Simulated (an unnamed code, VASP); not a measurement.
LaMn3: VASP beside the unnamed code

File INCAR:

```
SYSTEM = LaMn3
PREC = Accurate ; ENCUT = 520
EDIFF = 1E-7 ; ISMEAR = 0
SIGMA = 0.05 ; LREAL = .False.
LASPH = .True. ; NELM = 150
ALGO = Normal ; ISIF = 2
LWAVE = .False. ; LCHARG = .False.
ISPIN = 2 ; MAGMOM = 0 3.55 3.55 3.55
LORBIT = 11 ; LMAXMIX = 6
GGA = PE ; NBANDS = 37
```

Contents of KPOINTS:

```
regular mesh
0
Gamma
  8 8 8
  0 0 0
```

POSCAR

```
LaMn3
1.0
    4.1647419280      0.0000000000      0.0000000000
    0.0000000000      4.1647419280      0.0000000000
    0.0000000000      0.0000000000      4.1647419280
La Mn
1 3
Direct
    0.0000000000      0.0000000000      0.0000000000
    0.0000000000      0.5000000000      0.5000000000
    0.5000000000      0.5000000000      0.0000000000
    0.5000000000      0.0000000000      0.5000000000
```

Input for the unnamed code:

```yaml
crystal:
  lattice:
    - [4.164741928, 0.0, 0.0]
    - [0.0, 4.164741928, 0.0]
    - [0.0, 0.0, 4.164741928]
  atoms:
    - { symbol: La, position: [0.0, 0.0, 0.0] }
    - { symbol: Mn, position: [0.0, 0.5, 0.5], spin: 3.55 }
    - { symbol: Mn, position: [0.5, 0.5, 0.0], spin: 3.55 }
    - { symbol: Mn, position: [0.5, 0.0, 0.5], spin: 3.55 }
basis:
  ecutwfc: 420
  ecutrho_ratio: 4
kpoints:
  mp_grid: { grid: [8, 8, 8] }
hamiltonian:
  xc: pbe
scf:
  occupations: { method: gaussian, width: 0.05 }
output:
  forces: true
  stress: true
  eigenvalues: true
  populations: true
magnetization:
  spin_polarized: true
```

Alike in both runs: task single point; functional PBE; k mesh 8 × 8 × 8; occupations gaussian, width 0.05 eV; collinear spin.

```csv
,VASP,unnamed code
version,VASP 6.6.1,unnamed code
potentials or method,"VASP PAW PBE potentials, release 64 (La, Mn_pv)","scalar-relativistic, plane waves, PAW"
plane-wave cutoff (eV),520,420
valence electrons in the cell,50,56
```

|  | VASP | unnamed code | unnamed code less VASP |
| --- | --- | --- | --- |
| gap on the k mesh at the Fermi level (eV) | none | none | - |
| pressure (GPa) | 0.1 | 0.0 | -0.05 |
| net moment per atom (μB) | 2.36 | 2.37 | +0.005 |
| size of the moment on the site where the two differ most (μB) | 0.23 | 0.15 | -0.073 |

Site moments also hang on the region over which each program counts them. A gap of «none» marks a metal or a gap that the smearing closes. VASP's potentials hold 50 valence electrons a cell and the unnamed code's 56, so a difference there can come from the potentials and not from the codes.

Spin-orbit coupling is off throughout.

Cost of the runs:

- unnamed code: 12 s of wall time on 2 threads of an Arm Neoverse V1, started by `dft run input.yaml --threads 2 --pin off --max-ram 2662MiB --backend cpu --events-out ev --progress --plain --runs-dir out`.

Each time is that of a single run on a host shared with other jobs, which can slow it. A run may also have computed things that aren't shown. The unnamed code was a development build.
